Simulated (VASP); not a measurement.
**RbBr: single point with HSE06**

Crystal: RbBr.

```
Rb Br
1.0
    -0.06887    3.46083    3.46083
     3.46083   -0.06887    3.46083
     3.39196    3.39196    0.00000
Rb Br
1 1
Direct
  0.00000 0.00000 0.00000
  0.50000 0.50000 0.50000
```

This cell differs from its parent crystal: shear xy strain -4.0%.

```
Program             : VASP 6.6.1
Task                : single point
Functional          : HSE06
Potentials or basis : VASP PAW PBE potentials, release 64 (Rb_sv, Br)
Cutoff              : 520 eV
k mesh              : 4 × 4 × 4
Occupations         : gaussian, width 0.01 eV
Spin                : no spin polarisation
```

```json
{
  "Pressure": "0.3 GPa",
  "Band gap on the k mesh": "5.40 eV"
}
```

Stress tensor (GPa, compression positive):
```
0.31 0.17 0.00
0.17 0.31 0.00
0.00 0.00 0.31
```

Levels at points of the mesh, in eV from the valence-band top:
| k point | band 4 | band 5 | band 6 | band 7 | band 8 | band 9 | band 10 | band 11 | band 12 | band 13 |
| --- | --- | --- | --- | --- | --- | --- | --- | --- | --- | --- |
| (0.00, 0.00, 0.00) | -9.10 | -9.10 | -0.06 | -0.04 | 0.00 | 5.40 | 8.34 | 8.50 | 8.66 | 9.45 |
| (0.50, 0.00, 0.00) | -9.11 | -9.04 | -1.01 | -0.37 | -0.32 | 7.84 | 8.76 | 10.62 | 10.85 | 11.25 |
| (0.50, 0.50, 0.00) | -9.18 | -9.17 | -0.53 | -0.24 | -0.16 | 6.74 | 8.27 | 10.24 | 10.55 | 10.73 |
| (0.00, 0.00, 0.50) | -9.11 | -9.06 | -1.00 | -0.43 | -0.38 | 7.85 | 8.88 | 10.71 | 10.95 | 11.16 |
| (0.50, 0.00, 0.50) | -9.17 | -9.17 | -0.53 | -0.20 | -0.20 | 6.75 | 8.26 | 10.24 | 10.52 | 10.72 |

Run time: 9.4 min on 1 thread of Intel(R) Xeon(R) 6975P-C (Granite Rapids) (shared host), peak memory 0.33 GiB.

Caveat: the cell differs from its parent crystal (shear xy strain -4.0%); the PAW data sets were made with another functional, which shifts forces and pressure a little.
